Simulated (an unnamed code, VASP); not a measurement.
# Two plane-wave programs on AlN

The input INCAR:

```
  PREC = Accurate
  ENCUT = 520
  EDIFF = 1E-6
  ISMEAR = 0
  SIGMA = 0.05
  LREAL = False
  LASPH = True
  NELM = 60
  ALGO = Normal
  ISIF = 2
  LWAVE = False
  LCHARG = False
  IBRION = 2
  NSW = 50
  EDIFFG = -0.01
```

File KPOINTS:

```
Automatic mesh
0
Gamma
  9 9 6
```

File POSCAR:

```
AlN
1.0
    3.0577000000      0.0000000000      0.0000000000
   -1.5288500000      2.6480458772      0.0000000000
    0.0000000000      0.0000000000      5.3391000000
Al N
2 2
Direct
    0.3333333333      0.6666666667      0.0015210172
    0.6666666667      0.3333333333      0.5015210172
    0.3333333333      0.6666666667      0.3834789828
    0.6666666667      0.3333333333      0.8834789828
```

Input for the unnamed code:

```yaml
crystal:
  lattice:
    - [3.0577, 0.0, 0.0]
    - [-1.52885, 2.6480458772, 0.0]
    - [0.0, 0.0, 5.3391]
  atoms:
    - { symbol: Al, position: [0.3333333333, 0.6666666667, 0.0015210172] }
    - { symbol: Al, position: [0.6666666667, 0.3333333333, 0.5015210172] }
    - { symbol: "N", position: [0.3333333333, 0.6666666667, 0.3834789828] }
    - { symbol: "N", position: [0.6666666667, 0.3333333333, 0.8834789828] }
basis:
  ecutwfc: 520.0
kpoints:
  mp_grid: { grid: [9, 9, 6] }
hamiltonian:
  xc: lda
  pseudopotentials: { kind: paw, paw: { folder: soft_1 } }
scf:
  occupations: { method: gaussian, width: 0.05 }
output:
  forces: true
  stress: true
  eigenvalues: true
relax:
  adjacent_minimum: "off"
  f_tol: 0.01
  max_steps: 30
```

Alike in both runs: task relaxation of the atoms; functional LDA; k mesh 9 × 9 × 6; occupations gaussian, width 0.05 eV; no spin polarisation.

|  | VASP | unnamed code |
| --- | --- | --- |
| version | VASP 6.6.1 | unnamed code |
| potentials or method | VASP PAW LDA potentials, release 64 (Al, N), cutoff 520 eV | scalar-relativistic, plane waves, PAW |
| valence electrons in the cell | 16 | 16 |

```tsv
	VASP	unnamed code	unnamed code less VASP
gap on the k mesh at the Fermi level, each at its own relaxed structure (eV)	3.64	3.64	+0.001
```

LDA's correlation is that of Perdew and Zunger in VASP and of Perdew and Wang (1992) in the unnamed code. The unnamed code's warnings: stress scf threshold loose.

How long it took:

- unnamed code: 12 s of wall time on 1 thread of an Intel Xeon Platinum 8259CL (Skylake/Cascade Lake), started by `dft run input.yaml --threads 1 --pin off --max-ram 2048MiB --backend cpu --events-out ev --progress --plain --runs-dir out`.

Each run was timed once on a shared host, so it is rough. The unnamed code's time covers its whole relaxation, of 5 steps. The unnamed code was a development build.
